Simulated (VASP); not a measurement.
A run of VASP 6.6.1 is set up as follows.

The input INCAR:

```
SYSTEM = Ta7Ti
  ALGO = Fast
  EDIFF = 1E-6
  EDIFFG = -0.01
  ENCUT = 600
  GGA = PE
  IBRION = 2
  ISIF = 3
  ISMEAR = 0
  LASPH = .TRUE.
  LCHARG = .FALSE.
  LREAL = .FALSE.
  LWAVE = .FALSE.
  NELM = 100
  NSW = 100
  PREC = Accurate
  SIGMA = 0.1
```

Contents of KPOINTS:

```
k-points
0
G
  6 6 10
  0 0 0
```

File POSCAR:

```
Ta7Ti
1.0
    6.6773057101      0.0000000000      0.0000000000
    0.0000000000      6.6773057101      0.0000000000
    0.0000000000      0.0000000000      3.2585431802
Ti Ta
1 7
Direct
    0.0000000000      0.0000000000      0.0000000000
    0.7489818423      0.2510181577      0.5000000000
    0.5000000000      0.5000000000      0.0000000000
    0.2510181577      0.2510181577      0.5000000000
    0.0000000000      0.5000000000      0.0000000000
    0.5000000000      0.0000000000      0.0000000000
    0.2510181577      0.7489818423      0.5000000000
    0.7489818423      0.7489818423      0.5000000000
```

Potentials or basis: VASP PAW PBE potentials, release 64 (Ti_sv, Ta_pv).

Launch:

```bash
$ cat potpaw_PBE.64/Ti_sv/POTCAR potpaw_PBE.64/Ta_pv/POTCAR > POTCAR
$ mpirun -np 1 vasp_std > vasp.out
```

Task: Predict the space group after relaxing (to 0.1 Å).

Result: P4/mmm (No. 123).

Task: Predict the band gap on the k mesh.

Result: Zero (an odd number of electrons rules out a gap without spin polarisation).

The path:
| step | energy change (eV) | largest force (eV/Å) | pressure (GPa) | volume (Å³) |
| --- | --- | --- | --- | --- |
| 1 | 0.0000 | 0.0491 | 0.03 | 145.29 |
| 2 | -0.0135 | 0.0235 | -0.14 | 145.34 |
| 3 | -0.0202 | 0.0023 | -0.25 | 145.39 |
| 4 | -0.0207 | 0.0037 | -0.26 | 145.40 |
| 5 | -0.0206 | 0.0021 | -0.26 | 145.40 |
| 6 | -0.0195 | 0.0132 | 0.73 | 144.62 |
| 7 | -0.0208 | 0.0016 | 0.01 | 145.18 |

Caveat: spin-orbit coupling is left out, which moves the levels of the heavy elements.

Time and hardware: the PBE cell relaxation behind this (8 atoms in its input) took 54 min of wall time on one MPI rank of virtual AMD Turin. The host was shared with other jobs.
